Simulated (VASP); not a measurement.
# NaSi3W (Pm-3m) in VASP: a series of runs

Runs on NaSi3W. Level: PBEsol. Tasks: single point.

All numbers are computed with VASP 6.6.1; they aren't measurements. Logs are shortened: lines on timing, memory, paths and dates and some standing lists are left out, and cuts for length are marked.

### 1 The cell of the first run

Symmetry: Pm-3m, No. 221, cubic system. The conventional cell has a = 4.358 Å, b = 4.358 Å, c = 4.358 Å, α = 90.00°, β = 90.00°, γ = 90.00°. Within 4.1 Å of Na (site symmetry m-3m) lie 12 Si at 3.08 Å and 8 W at 3.77 Å. W (site symmetry m-3m) has 6 Si at 2.18 Å within 2.9 Å. Si (site symmetry 4/mmm) has 2 W at 2.18 Å within 2.9 Å.

### 2 Single point, PBEsol

INCAR reads:

```
SYSTEM = NaSi3W
ALGO = Normal
EDIFF = 1E-6
ENCUT = 500
GGA = PS
GGA_COMPAT = .False.
ISIF = 2
ISMEAR = -1
LASPH = .True.
LCHARG = .False.
LREAL = .False.
LWAVE = .False.
NBANDS = 24
NELM = 120
PREC = Accurate
SIGMA = 0.1
```

KPOINTS reads:

```
k-points
0
Gamma
  4 4 4
  0 0 0
```

POSCAR reads:

```
NaSi3W
1.0
    4.3576310000      0.0000000000      0.0000000000
    0.0000000000      4.3576310000      0.0000000000
    0.0000000000      0.0000000000      4.3576310000
Na W Si
1 1 3
Direct
    0.0000000000      0.0000000000      0.0000000000
    0.5000000000      0.5000000000      0.5000000000
    0.5000000000      0.5000000000      0.0000000000
    0.0000000000      0.5000000000      0.5000000000
    0.5000000000      0.0000000000      0.5000000000
```

Potentials or basis: VASP PAW PBE potentials, release 64 (Na_pv, W_sv, Si).

Run with:

```
cat potpaw_PBE.64/Na_pv/POTCAR potpaw_PBE.64/W_sv/POTCAR potpaw_PBE.64/Si/POTCAR > POTCAR
mpirun -np 1 vasp_std > vasp.out
```

OUTCAR:

```text
SYSTEM = NaSi3W
   EDIFF = 1E-6
   ENCUT = 500
   GGA = PS
   ISIF = 2
   ISMEAR = -1
   LASPH = .True.
   LREAL = .False.
   NELM = 120
   PREC = Accurate

 ion  position               nearest neighbor table
   1  0.000  0.000  0.000-
   2  0.500  0.500  0.500-   3 2.18   4 2.18   5 2.18   3 2.18   5 2.18   4 2.18
   3  0.500  0.500  0.000-   2 2.18   2 2.18   5 3.08   4 3.08   4 3.08   5 3.08   5 3.08   5 3.08
                             4 3.08   4 3.08
   4  0.000  0.500  0.500-   2 2.18   2 2.18   5 3.08   3 3.08   5 3.08   3 3.08   3 3.08   5 3.08
                             3 3.08   5 3.08
   5  0.500  0.000  0.500-   2 2.18   2 2.18   4 3.08   3 3.08   3 3.08   3 3.08   4 3.08   3 3.08
                             4 3.08   4 3.08

  LATTYP: Found a simple cubic cell.
 ALAT       =     4.3576310000

  Lattice vectors:

 A1 = (   4.3576310000,   0.0000000000,   0.0000000000)
 A2 = (   0.0000000000,   4.3576310000,   0.0000000000)
 A3 = (   0.0000000000,   0.0000000000,   4.3576310000)

Analysis of symmetry for initial positions (statically):
=====================================================================
 Subroutine PRICEL returns:
 Original cell was already a primitive cell.

 Routine SETGRP: Setting up the symmetry group for a
 simple cubic supercell.

 Subroutine GETGRP returns: Found 48 space group operations
 (whereof 48 operations were pure point group operations)
 out of a pool of 48 trial point group operations.

The static configuration has the point symmetry O_h .

Analysis of symmetry for dynamics (positions and initial velocities):
=====================================================================
 Subroutine PRICEL returns:
 Original cell was already a primitive cell.

 Routine SETGRP: Setting up the symmetry group for a
 simple cubic supercell.

 Subroutine GETGRP returns: Found 48 space group operations
 (whereof 48 operations were pure point group operations)
 out of a pool of 48 trial point group operations.

The dynamic configuration has the point symmetry O_h .

 Subroutine INISYM returns: Found 48 space group operations
 (whereof 48 operations are pure point group operations),
 and found     1 'primitive' translations

----------------------------------------------------------------------------------------

                                     Primitive cell

  volume of cell :      82.7468

  direct lattice vectors                    reciprocal lattice vectors
     4.357631000  0.000000000  0.000000000     0.229482487  0.000000000  0.000000000
     0.000000000  4.357631000  0.000000000     0.000000000  0.229482487  0.000000000
     0.000000000  0.000000000  4.357631000     0.000000000  0.000000000  0.229482487

  length of vectors
     4.357631000  4.357631000  4.357631000     0.229482487  0.229482487  0.229482487

  position of ions in fractional coordinates (direct lattice)
     0.000000000  0.000000000  0.000000000
     0.500000000  0.500000000  0.500000000
     0.500000000  0.500000000  0.000000000
     0.000000000  0.500000000  0.500000000
     0.500000000  0.000000000  0.500000000

  ion indices of the primitive-cell ions
   primitive index   ion index
                 1           1
                 2           2
                 3           3
                 4           4
                 5           5

----------------------------------------------------------------------------------------

 KPOINTS: k-points

Automatic generation of k-mesh.
 Grid dimensions read from file:
 generate k-points for:    4    4    4

 Generating k-lattice:

  Cartesian coordinates                     Fractional coordinates (reciprocal lattice)
     0.057370622  0.000000000  0.000000000     0.250000000  0.000000000  0.000000000
     0.000000000  0.057370622  0.000000000     0.000000000  0.250000000  0.000000000
     0.000000000  0.000000000  0.057370622     0.000000000  0.000000000  0.250000000

  Length of vectors
     0.057370622  0.057370622  0.057370622

  Shift w.r.t. Gamma in fractional coordinates (k-lattice)
     0.000000000  0.000000000  0.000000000

 Subroutine IBZKPT returns following result:
 ===========================================

 Found     10 irreducible k-points:

 Following reciprocal coordinates:
            Coordinates               Weight
  0.000000  0.000000  0.000000      1.000000
  0.250000  0.000000  0.000000      6.000000
  0.500000  0.000000  0.000000      3.000000
  0.250000  0.250000  0.000000     12.000000
  0.500000  0.250000  0.000000     12.000000
  0.500000  0.500000  0.000000      3.000000
  0.250000  0.250000  0.250000      8.000000
  0.500000  0.250000  0.250000     12.000000
  0.500000  0.500000  0.250000      6.000000
  0.500000  0.500000  0.500000      1.000000
   k-points           NKPTS =     10   k-points in BZ     NKDIM =     10   number of bands    NBANDS=     24
   number of dos      NEDOS =    301   number of ions     NIONS =      5
   total plane-waves  NPLWV =  32768
   dimension x,y,z NGX =    32 NGY =   32 NGZ =   32
   dimension x,y,z NGXF=    64 NGYF=   64 NGZF=   64
   ions per type =               1   1   3
   NGX,Y,Z   is equivalent  to a cutoff of  12.21, 12.21, 12.21 a.u.
   NGXF,Y,Z  is equivalent  to a cutoff of  24.42, 24.42, 24.42 a.u.
 SYSTEM =  NaSi3W
   PREC   = accura    normal or accurate (medium, high low for compatibility)
   ISTART =      0    job   : 0-new  1-cont  2-samecut
   ICHARG =      2    charge: 1-file 2-atom 10-const
   ISPIN  =      1    spin polarized calculation?
   LNONCOLLINEAR =      F non collinear calculations
   LSORBIT =      F    spin-orbit coupling
   LASPH  =      T    aspherical Exc in radial PAW
   ENCUT  =  500.0 eV  36.75 Ry    6.06 a.u.   7.94  7.94  7.94*2*pi/ulx,y,z
   NELM   =    120;   NELMIN=  2; NELMDL= -5     # of ELM steps
   EDIFF  = 0.1E-05   stopping-criterion for ELM
   LREAL  =      F    real-space projection
   EDIFFG = 0.1E-04   stopping-criterion for IOM
   NSW    =      0    number of steps for IOM
   IBRION =     -1    ionic relax: 0-MD 1-quasi-New 2-CG
   NFREE  =      0    steps in history (QN), initial steepest desc. (CG)
   ISIF   =      2    stress and relaxation
   ISYM   =      2    0-nonsym 1-usesym 2-fastsym
   POTIM  = 0.5000    time-step for ionic-motion
   TEBEG  =    0.0;   TEEND  =   0.0 temperature during run
   PSTRESS=    0.0 pullay stress
   NELECT =      33.0000    total number of electrons
   NUPDOWN=      -1.0000    fix difference up-down
   EMIN   =  10.00;   EMAX   =-10.00  energy-range for DOS
   EFERMI =   0.00;   METHOD = LEGACY
   ISMEAR =    -1;   SIGMA  =   0.10  broadening in eV -4-tet -1-fermi 0-gaus
   EFERMI_NEDOS =   21; number of points for ismear=-14 and -15
   IALGO  =     38    algorithm
   IMIX   =      4    mixing-type and parameters
     AMIX     =   0.40;   BMIX     =  1.00
     AMIX_MAG =   1.60;   BMIX_MAG =  1.00
  volume/ion in A,a.u.               =      16.55       111.68
  Fermi-wavevector in a.u.,A,eV,Ry     =   1.205024  2.277165 19.756786  1.452083
  Thomas-Fermi vector in A             =   2.340732
   LORBIT       =      0    0 simple, 1 ext, 2 COOP (PROOUT), +10 PAW based schemes
   GGA     = PS    functional components
   LHFCALC =     F    Hartree Fock is set to
   AEXX    =    0.0000 exact exchange contribution
   IVDW    =     0    specifies the selected vdW correction
   LEPSILON=     F    determine dielectric tensor
   LRPA    =     F    only Hartree local field effects (RPA)
 non-spin polarized calculation
  energy-cutoff  :      500.00
  volume of cell :       82.75
 maximum number of plane-waves:      2176
 NGX is ok and might be reduce to    32

 number of electron      33.0000002 magnetization

 Free energy of the ion-electron system (eV)
  ---------------------------------------------------
  ext. energy  EPLUGINS =         0.00000000
  ---------------------------------------------------
  free energy    TOTEN  =       -28.57759653 eV

  energy without entropy =      -28.55470558  energy(sigma->0) =      -28.56615105

 E-fermi :   8.1077     XC(G=0): -10.6175

 val. band max:        7.6969447167   @ k =   0.5000   0.5000   0.0000
 cond. band min:       8.2054476912   @ k =   0.5000   0.5000   0.5000
 fundamental gap:      0.5085029744
 Fermi energy:         8.1076726903

 k-point     1 :       0.0000    0.0000    0.0000
  band No.  band energies     occupation
      1     -65.3403      2.00000
      2     -30.0480      2.00000
      3     -30.0480      2.00000
      4     -30.0480      2.00000
      5     -16.9535      2.00000
      6     -16.9535      2.00000
[... 16 lines left out ...]
     23      12.0270      0.00000
     24      12.0270      0.00000

 k-point     2 :       0.2500    0.0000    0.0000
  band No.  band energies     occupation
      1     -65.3400      2.00000
      2     -30.0595      2.00000
      3     -30.0478      2.00000
      4     -30.0478      2.00000
      5     -16.9568      2.00000
      6     -16.9532      2.00000
[... 16 lines left out ...]
     23      12.0290      0.00000
     24      12.0291      0.00000

 k-point     3 :       0.5000    0.0000    0.0000
  band No.  band energies     occupation
      1     -65.3397      2.00000
      2     -30.0710      2.00000
      3     -30.0477      2.00000
      4     -30.0477      2.00000
      5     -16.9602      2.00000
      6     -16.9529      2.00000
[... 16 lines left out ...]
     23      11.9755      0.00000
     24      11.9755      0.00000
[... 136 lines left out ...]
 k-point     9 :       0.5000    0.5000    0.2500
  band No.  band energies     occupation
      1     -65.3388      2.00000
      2     -30.0706      2.00000
      3     -30.0706      2.00000
      4     -30.0590      2.00000
      5     -16.9584      2.00000
      6     -16.9584      2.00000
[... 16 lines left out ...]
     23      12.8794      0.00000
     24      15.2921      0.00000

 k-point    10 :       0.5000    0.5000    0.5000
  band No.  band energies     occupation
      1     -65.3386      2.00000
      2     -30.0704      2.00000
      3     -30.0704      2.00000
      4     -30.0704      2.00000
      5     -16.9581      2.00000
      6     -16.9581      2.00000
[... 16 lines left out ...]
     23      13.0129      0.00000
     24      15.9726      0.00000

------------------------ aborting loop because EDIFF is reached ----------------------------------------

  FORCE on cell =-STRESS in cart. coord.  units (eV):
  Direction    XX          YY          ZZ          XY          YZ          ZX
  --------------------------------------------------------------------------------------
  -------------------------------------------------------------------------------------
  Total       19.0493843     19.0493843     19.0493843     -0.0000000      0.0000000      0.0000000
  in kB      368.8418310    368.8418310    368.8418310     -0.0000000      0.0000000      0.0000000
  external PRESSURE =     368.8418310 kB  Pullay stress =       0.0000000 kB

 VOLUME and BASIS-vectors are now :
 -----------------------------------------------------------------------------
  energy-cutoff  :      500.00
  volume of cell :       82.75
      direct lattice vectors                 reciprocal lattice vectors
     4.357631000  0.000000000  0.000000000     0.229482487  0.000000000  0.000000000
     0.000000000  4.357631000  0.000000000     0.000000000  0.229482487  0.000000000
     0.000000000  0.000000000  4.357631000     0.000000000  0.000000000  0.229482487

 POSITION                                       TOTAL-FORCE (eV/Angst)
 -----------------------------------------------------------------------------------
      0.00000      0.00000      0.00000         0.000000      0.000000      0.000000
      2.17882      2.17882      2.17882         0.000000      0.000000      0.000000
      2.17882      2.17882      0.00000         0.000000      0.000000      0.000000
      0.00000      2.17882      2.17882         0.000000      0.000000      0.000000
      2.17882      0.00000      2.17882         0.000000      0.000000      0.000000
 -----------------------------------------------------------------------------------
    total drift:                                0.000000     -0.000000     -0.000000

  FREE ENERGIE OF THE ION-ELECTRON SYSTEM (eV)
  ---------------------------------------------------
  free  energy   TOTEN  =       -28.5775965279 eV

  energy  without entropy=      -28.5547055816  energy(sigma->0) =      -28.56615105
```

Wall time 10 s (1 thread of Intel Xeon 8481C, shared host); peak memory 0.19 GiB.

Results:

```yaml
Free_energy: -28.5776 eV
Pressure: 36.9 GPa
Band_gap_on_the_k_mesh: zero (an odd number of electrons rules out a gap without spin polarisation)
```

Levels at points of the mesh, in eV from the Fermi level:
| k point | band 13 | band 14 | band 15 | band 16 | band 17 | band 18 | band 19 | band 20 |
| --- | --- | --- | --- | --- | --- | --- | --- | --- |
| (0.00, 0.00, 0.00) | -3.55 | -2.63 | -2.63 | -2.63 | 1.04 | 1.06 | 1.06 | 1.06 |
| (0.50, 0.00, 0.00) | -4.31 | -2.51 | -2.44 | -2.44 | -1.31 | -0.44 | 2.12 | 3.12 |
| (0.50, 0.50, 0.00) | -4.50 | -4.15 | -4.15 | -0.47 | -0.41 | -0.41 | 1.86 | 3.56 |
| (0.50, 0.50, 0.50) | -6.22 | -6.22 | -4.44 | -4.44 | 0.10 | 2.43 | 2.43 | 2.43 |

Caveat: the k points lie up to 0.36 Å⁻¹ apart, too coarse for converged energies and pressures of a metal; the PAW data sets were made with another functional, which shifts forces and pressure a little; spin-orbit coupling is left out, which moves the levels of the heavy elements; an odd number of electrons without spin polarisation forces a metal; a magnetic or distorted state may lie lower.

### 3 Single point, PBEsol

INCAR reads:

```
PREC = Accurate ; ENCUT = 500
EDIFF = 1E-6 ; ISMEAR = -1
SIGMA = 0.1 ; LREAL = F
LASPH = T ; NELM = 120
ALGO = Normal ; ISIF = 2
LWAVE = F ; LCHARG = T
GGA = PS ; LELF = T
LVHAR = T ; NBANDS = 24
GGA_COMPAT = F
```

KPOINTS reads:

```
Automatic mesh
0
Gamma
  4 4 4
```

POSCAR is that of step 2.

Potentials or basis: VASP PAW PBE potentials, release 64 (Na_pv, W_sv, Si).

Run with:

```
cat potpaw_PBE.64/Na_pv/POTCAR potpaw_PBE.64/W_sv/POTCAR potpaw_PBE.64/Si/POTCAR > POTCAR
mpirun -np 1 vasp_std > vasp.out
```

Wall time 12 s (1 thread of Intel Xeon 8481C, shared host); peak memory 0.18 GiB.

It converged, with:

```
Free energy            : -28.5776 eV
Pressure               : 36.9 GPa
Band gap on the k mesh : zero (an odd number of electrons rules out a gap without spin polarisation)
```

Levels at points of the mesh, in eV from the Fermi level:
| k point | band 13 | band 14 | band 15 | band 16 | band 17 | band 18 | band 19 | band 20 |
| --- | --- | --- | --- | --- | --- | --- | --- | --- |
| (0.00, 0.00, 0.00) | -3.55 | -2.63 | -2.63 | -2.63 | 1.04 | 1.06 | 1.06 | 1.06 |
| (0.50, 0.00, 0.00) | -4.31 | -2.51 | -2.44 | -2.44 | -1.31 | -0.44 | 2.12 | 3.12 |
| (0.50, 0.50, 0.00) | -4.50 | -4.15 | -4.15 | -0.47 | -0.41 | -0.41 | 1.86 | 3.56 |
| (0.50, 0.50, 0.50) | -6.22 | -6.22 | -4.44 | -4.44 | 0.10 | 2.43 | 2.43 | 2.43 |

Caveat: the k points lie up to 0.36 Å⁻¹ apart, too coarse for converged energies and pressures of a metal; the PAW data sets were made with another functional, which shifts forces and pressure a little; spin-orbit coupling is left out, which moves the levels of the heavy elements; an odd number of electrons without spin polarisation forces a metal; a magnetic or distorted state may lie lower.

The gap in the log of VASP goes by the Fermi energy; the results here count the filled bands.